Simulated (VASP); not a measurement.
# Bi (R-3m) in VASP: further runs

Bi is run at these levels: PBE; tasks: single point.

All numbers are computed with VASP 6.6.1; they aren't measurements. Logs are shortened: lines on timing, memory, paths and dates and some standing lists are left out, and cuts for length are marked.

## 1. The cell of the first run

It takes space group R-3m (No. 166, trigonal). The conventional cell has a = 3.431 Å, b = 3.431 Å, c = 8.246 Å, α = 90.00°, β = 90.00°, γ = 120.00°. Bi (site symmetry -3m) has 12 Bi at 3.39 to 3.43 Å within 4.5 Å.

## 2. Single point, PBE

The input, INCAR:

```
SYSTEM = Bi
PREC = Accurate
ENCUT = 520
EDIFF = 1E-6
ISMEAR = -1
SIGMA = 0.05
LREAL = .FALSE.
LASPH = .TRUE.
NELM = 80
ALGO = Normal
ISIF = 2
LWAVE = .FALSE.
LCHARG = .FALSE.
GGA = PE
NBANDS = 22
```

The input, KPOINTS:

```
regular mesh
0
G
  11 11 11
  0 0 0
```

The input, POSCAR:

```
Bi
1.0
    1.7155620744     -0.9904802255      5.4974226196
    0.0000000000      1.9809604510      5.4974226196
   -1.7155620744     -0.9904802255      5.4974226196
Bi
2
Direct
    0.2499996151      0.2499996151      0.2499996151
   -0.2499996151     -0.2499996151     -0.2499996151
```

Potentials or basis: VASP PAW PBE potentials, release 64 (Bi_d).

Command:

```
> cat potpaw_PBE.64/Bi_d/POTCAR > POTCAR
> mpirun -np 1 vasp_std > vasp.out
```

OUTCAR:

```text
SYSTEM = Bi
   PREC = Accurate
   ENCUT = 520
   EDIFF = 1E-6
   ISMEAR = -1
   LREAL = .FALSE.
   LASPH = .TRUE.
   NELM = 80
   ISIF = 2
   GGA = PE

 ion  position               nearest neighbor table
   1  0.250  0.250  0.250-   2 3.39   2 3.39   2 3.39   2 3.39   2 3.39   2 3.39
   2  0.750  0.750  0.750-   1 3.39   1 3.39   1 3.39   1 3.39   1 3.39   1 3.39

  LATTYP: Found a trigonal (rhomboedric) cell.
 ALAT       =     5.8434458812
 COS(alpha) =     0.8276128789

  Lattice vectors:

 A1 = (   1.7155620744,  -0.9904802255,   5.4974226196)
 A2 = (   0.0000000000,   1.9809604510,   5.4974226196)
 A3 = (  -1.7155620744,  -0.9904802255,   5.4974226196)

Analysis of symmetry for initial positions (statically):
=====================================================================
 Subroutine PRICEL returns following result:

  LATTYP: Found a trigonal (rhomboedric) cell.
 ALAT       =     3.3881482227
 COS(alpha) =     0.4872353626

  Lattice vectors:

 A1 = (  -1.7155620744,  -0.9904802255,  -2.7486986141)
 A2 = (   0.0000000000,   1.9809604510,  -2.7486986141)
 A3 = (   1.7155620744,  -0.9904802255,  -2.7487240055)

   2 primitive cells build up your supercell.

 Routine SETGRP: Setting up the symmetry group for a
 trigonal (rhombohedral) supercell.

 Subroutine GETGRP returns: Found 12 space group operations
 (whereof 12 operations were pure point group operations)
 out of a pool of 12 trial point group operations.

The static configuration has the point symmetry D_3d.

Analysis of symmetry for dynamics (positions and initial velocities):
=====================================================================
 Subroutine PRICEL returns following result:

  LATTYP: Found a trigonal (rhomboedric) cell.
 ALAT       =     3.3881482227
 COS(alpha) =     0.4872353626

  Lattice vectors:

 A1 = (  -1.7155620744,  -0.9904802255,  -2.7486986141)
 A2 = (   0.0000000000,   1.9809604510,  -2.7486986141)
 A3 = (   1.7155620744,  -0.9904802255,  -2.7487240055)

   2 primitive cells build up your supercell.

 Routine SETGRP: Setting up the symmetry group for a
 trigonal (rhombohedral) supercell.

 Subroutine GETGRP returns: Found 12 space group operations
 (whereof 12 operations were pure point group operations)
[... 92 lines left out ...]
   ISTART =      0    job   : 0-new  1-cont  2-samecut
   ICHARG =      2    charge: 1-file 2-atom 10-const
   ISPIN  =      1    spin polarized calculation?
   LNONCOLLINEAR =      F non collinear calculations
   LSORBIT =      F    spin-orbit coupling
   LASPH  =      T    aspherical Exc in radial PAW
   ENCUT  =  520.0 eV  38.22 Ry    6.18 a.u.  10.86 10.86 10.86*2*pi/ulx,y,z
   NELM   =     80;   NELMIN=  2; NELMDL= -5     # of ELM steps
   EDIFF  = 0.1E-05   stopping-criterion for ELM
   LREAL  =      F    real-space projection
   EDIFFG = 0.1E-04   stopping-criterion for IOM
   NSW    =      0    number of steps for IOM
   IBRION =     -1    ionic relax: 0-MD 1-quasi-New 2-CG
   NFREE  =      0    steps in history (QN), initial steepest desc. (CG)
   ISIF   =      2    stress and relaxation
   ISYM   =      2    0-nonsym 1-usesym 2-fastsym
   POTIM  = 0.5000    time-step for ionic-motion
   TEBEG  =    0.0;   TEEND  =   0.0 temperature during run
   PSTRESS=    0.0 pullay stress
   NELECT =      30.0000    total number of electrons
   NUPDOWN=      -1.0000    fix difference up-down
   EMIN   =  10.00;   EMAX   =-10.00  energy-range for DOS
   EFERMI =   0.00;   METHOD = LEGACY
   ISMEAR =    -1;   SIGMA  =   0.05  broadening in eV -4-tet -1-fermi 0-gaus
   EFERMI_NEDOS =   21; number of points for ismear=-14 and -15
   IALGO  =     38    algorithm
   IMIX   =      4    mixing-type and parameters
     AMIX     =   0.40;   BMIX     =  1.00
     AMIX_MAG =   1.60;   BMIX_MAG =  1.00
  volume/ion in A,a.u.               =      28.02       189.12
  Fermi-wavevector in a.u.,A,eV,Ry     =   1.329212  2.511847 24.038849  1.766806
  Thomas-Fermi vector in A             =   2.458392
   LORBIT       =      0    0 simple, 1 ext, 2 COOP (PROOUT), +10 PAW based schemes
   GGA     = PE    functional components
   LHFCALC =     F    Hartree Fock is set to
   AEXX    =    0.0000 exact exchange contribution
   IVDW    =     0    specifies the selected vdW correction
   LEPSILON=     F    determine dielectric tensor
   LRPA    =     F    only Hartree local field effects (RPA)
 non-spin polarized calculation
  energy-cutoff  :      520.00
  volume of cell :       56.05
 maximum number of plane-waves:      1530
 NGX is ok and might be reduce to    48

 number of electron      30.0000000 magnetization

 Free energy of the ion-electron system (eV)
  ---------------------------------------------------
  ext. energy  EPLUGINS =         0.00000000
  ---------------------------------------------------
  free energy    TOTEN  =        -7.22220316 eV

  energy without entropy =       -7.20729714  energy(sigma->0) =       -7.21475015

 E-fermi :   9.4011     XC(G=0): -10.8061

 val. band max:        9.3922519241   @ k =  -0.3636   0.3636   0.1818
 cond. band min:       9.4020599990   @ k =  -0.3636   0.3636   0.2727
 fundamental gap:      0.0098080749
 Fermi energy:         9.4011491114

 k-point     1 :       0.0000    0.0000    0.0000
  band No.  band energies     occupation
      1     -13.8206      2.00000
      2     -13.8206      2.00000
      3     -13.8148      2.00000
      4     -13.8098      2.00000
      5     -13.8022      2.00000
      6     -13.8022      2.00000
[... 589 lines left out ...]
     21      19.5789      0.00000
     22      19.5828      0.00000

 [... further k-points ...]

------------------------ aborting loop because EDIFF is reached ----------------------------------------

  FORCE on cell =-STRESS in cart. coord.  units (eV):
  Direction    XX          YY          ZZ          XY          YZ          ZX
  --------------------------------------------------------------------------------------
  -------------------------------------------------------------------------------------
  Total        2.9952694      2.9952694      2.9565766     -0.0000000     -0.0000000      0.0000000
  in kB       85.6217005     85.6217006     84.5156418     -0.0000000     -0.0000000      0.0000000
  external PRESSURE =      85.2530143 kB  Pullay stress =       0.0000000 kB

 VOLUME and BASIS-vectors are now :
 -----------------------------------------------------------------------------
  energy-cutoff  :      520.00
  volume of cell :       56.05
      direct lattice vectors                 reciprocal lattice vectors
     1.715562074 -0.990480226  5.497422620     0.291449670 -0.168268545  0.060634475
     0.000000000  1.980960451  5.497422620     0.000000000  0.336537091  0.060634475
    -1.715562074 -0.990480226  5.497422620    -0.291449670 -0.168268545  0.060634475

 POSITION                                       TOTAL-FORCE (eV/Angst)
 -----------------------------------------------------------------------------------
      0.00000      0.00000      4.12306         0.000000      0.000000      0.000000
      0.00000      0.00000     12.36921         0.000000      0.000000      0.000000
 -----------------------------------------------------------------------------------
    total drift:                               -0.000000     -0.000000      0.000000

  FREE ENERGIE OF THE ION-ELECTRON SYSTEM (eV)
  ---------------------------------------------------
  free  energy   TOTEN  =        -7.2222031588 eV

  energy  without entropy=       -7.2072971361  energy(sigma->0) =       -7.21475015
```

It took 8.3 min on 1 thread of AMD EPYC 7R13, shared host; peak memory 0.4 GiB.

Results:

* Free energy: -7.2222 eV
* Pressure: 8.5 GPa
* Band gap on the k mesh: zero (bands 15 and 16 overlap by 6.81 eV)

Caveat: the cell stands under pressure; spin-orbit coupling is left out, which moves the levels of the heavy elements.

## 3. Single point, PBE (28.02 Å³/atom)

The input, INCAR:

```
PREC = Accurate ; ENCUT = 520
EDIFF = 1E-7 ; ISMEAR = -1
SIGMA = 0.05 ; LREAL = False
LASPH = True ; NELM = 100
ALGO = Normal ; ISIF = 2
LWAVE = False ; LCHARG = False
GGA = PE ; NBANDS = 22
```

The input, KPOINTS:

```
regular mesh
0
Gamma
  11 11 11
```

POSCAR is that of step 2.

Potentials or basis: VASP PAW PBE potentials, release 64 (Bi_d).

Command:

```
> cat potpaw_PBE.64/Bi_d/POTCAR > POTCAR
> mpirun -np 1 vasp_std > vasp.out
```

Run time: 8.6 min. Hardware: 1 thread of AMD EPYC 7R13, shared host; peak memory 0.39 GiB.

Results (log left out):

```yaml
Free_energy: -7.2222 eV
Pressure: 8.5 GPa
Band_gap_on_the_k_mesh: zero (bands 15 and 16 overlap by 6.81 eV)
```

Stress tensor (GPa, compression positive):
```
8.56 0.00 0.00
0.00 8.56 0.00
0.00 0.00 8.45
```

Levels at points of the mesh, in eV from the Fermi level:
| k point | band 11 | band 12 | band 13 | band 14 | band 15 | band 16 | band 17 | band 18 | band 19 | band 20 |
| --- | --- | --- | --- | --- | --- | --- | --- | --- | --- | --- |
| (0.00, 0.00, 0.00) | -14.41 | -10.80 | -5.95 | 3.59 | 3.59 | 5.52 | 5.52 | 5.91 | 7.81 | 8.39 |

Caveat: the cell stands under pressure; spin-orbit coupling is left out, which moves the levels of the heavy elements.
